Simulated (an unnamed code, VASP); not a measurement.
**One calculation of MnSb, two programs**

```
Mn Sb
1.0
     0.00000    3.14108    3.14108
     3.14108    0.00000    3.14108
     3.14108    3.14108    0.00000
Mn Sb
1 1
Direct
  0.00000 0.00000 0.00000
  0.25000 0.25000 0.25000
```

Alike in both runs: task single point; functional r2SCAN; k mesh 10 × 10 × 10; occupations gaussian, width 0.05 eV; collinear spin.

```csv
,VASP,unnamed code
version,VASP 6.6.1,unnamed code
potentials or method,"VASP PAW PBE potentials, release 64 (Mn_pv, Sb)","scalar-relativistic, plane waves, PAW"
plane-wave cutoff (eV),520,500
valence electrons in the cell,18,30
```

The unnamed code gave:

| Item | Value |
| --- | --- |
| gap on the k mesh at the Fermi level (eV) | none |
| pressure (GPa) | -1.6 |
| net moment per atom (μB) | 2.00 |
| size of the moment on the site where the two differ most (μB) | 0.26 |

Problem. Which values does VASP return?

Solution. gap on the k mesh at the Fermi level (eV): none; pressure (GPa): -1.5; net moment per atom (μB): 2.00; size of the moment on the site where the two differ most (μB): 0.29.

VASP's potentials were made for PBE, not for r2SCAN. Site moments also hang on the region over which each program counts them. A gap of «none» marks a metal or a gap that the smearing closes. The functional is the same, so the differences come from potentials, cutoffs and numerics. VASP's potentials hold 18 valence electrons a cell and the unnamed code's 30, so a difference there can come from the potentials and not from the codes. The unnamed code's warnings: stability check not made.

Spin-orbit coupling is off throughout.

Run times:

|  | VASP | unnamed code |
| --- | --- | --- |
| wall time | not given | 23 s |
| run on | 1 core | 2 threads |
| processor | Intel Xeon 6975P-C (Granite Rapids) | Arm Neoverse V2 |
| launch command | `mpirun -np 1 vasp_std > vasp.out` | `dft run input.yaml --threads 2 --pin off --max-ram 2662MiB --backend cpu --events-out ev --progress --plain --runs-dir out` |

Each run was timed once on a host shared with other jobs, which can slow it. A time includes anything else that the run computed. The unnamed code was a development build.
